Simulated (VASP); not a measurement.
Wanted: the native input for a VASP 6.6.1 run.

```yaml
Task: relaxation of cell and atoms
Functional: PBE
Potentials_or_basis: VASP PAW PBE potentials, release 64 (Hf_pv, Si, O)
Cutoff: 600 eV
k_mesh: 6 × 6 × 6
Occupations: fermi-dirac, width 0.05 eV
Spin: no spin polarisation
Dipole_correction: no
Further_INCAR_settings: ALGO = Normal; EDIFF = 1e-06; IBRION = 2; EDIFFG = -0.01; NSW = 60; ISIF = 3
```

The structure of HfSiO4 lies in POSCAR:

```
HfSiO4
1.0
   -3.2862500000      3.2862500000      2.9816000000
    3.2862500000     -3.2862500000      2.9816000000
    3.2862500000      3.2862500000     -2.9816000000
Hf Si O
2 2 8
Direct
    0.0000000000      0.0000000000      0.0000000000
    0.7500000000      0.2500000000      0.5000000000
    0.5000000000      0.5000000000      0.0000000000
    0.2500000000      0.7500000000      0.5000000000
    0.6802000000      0.4957000000      0.8155000000
    0.2457000000      0.9302000000      0.3155000000
    0.6802000000      0.8647000000      0.1845000000
    0.6147000000      0.9302000000      0.6845000000
    0.0698000000      0.3853000000      0.3155000000
    0.5043000000      0.3198000000      0.1845000000
    0.0698000000      0.7543000000      0.6845000000
    0.1353000000      0.3198000000      0.8155000000
```

These files were run (other wordings do the same):

INCAR

```
ALGO = Normal
EDIFF = 1E-6
EDIFFG = -0.01
ENCUT = 600
GGA = PE
IBRION = 2
ISIF = 3
ISMEAR = -1
LASPH = True
LCHARG = False
LREAL = False
LWAVE = False
NELM = 100
NSW = 60
PREC = Accurate
SIGMA = 0.05
```

KPOINTS

```
k-points
0
Gamma
  6 6 6
```

Potentials or basis: VASP PAW PBE potentials, release 64 (Hf_pv, Si, O).

Run with:

```console
$ cat potpaw_PBE.64/Hf_pv/POTCAR potpaw_PBE.64/Si/POTCAR potpaw_PBE.64/O/POTCAR > POTCAR
$ mpirun -np 1 vasp_std > vasp.out
```

Results of the run:

```json
{"Relaxed volume": "10.96 Å³/atom", "Relaxed cell": "a = 5.560 Å, b = 5.560 Å, c = 5.560 Å, α = 106.95°, β = 106.95°, γ = 114.64°", "Space group after relaxing (to 0.1 Å)": "I4_1/amd (No. 141)", "Energy gained by relaxing": "4.9 meV/atom", "Ionic steps": "9", "Pressure after relaxing": "0.0 GPa", "Largest force after relaxing": "0.004 eV/Å", "Band gap on the k mesh": "5.34 eV (least direct gap 5.68 eV)"}
```

Caveat: spin-orbit coupling is left out, which moves the levels of the heavy elements.

Run time: 22 min on 1 thread of Intel Xeon 8259CL (shared host), peak memory 0.46 GiB.
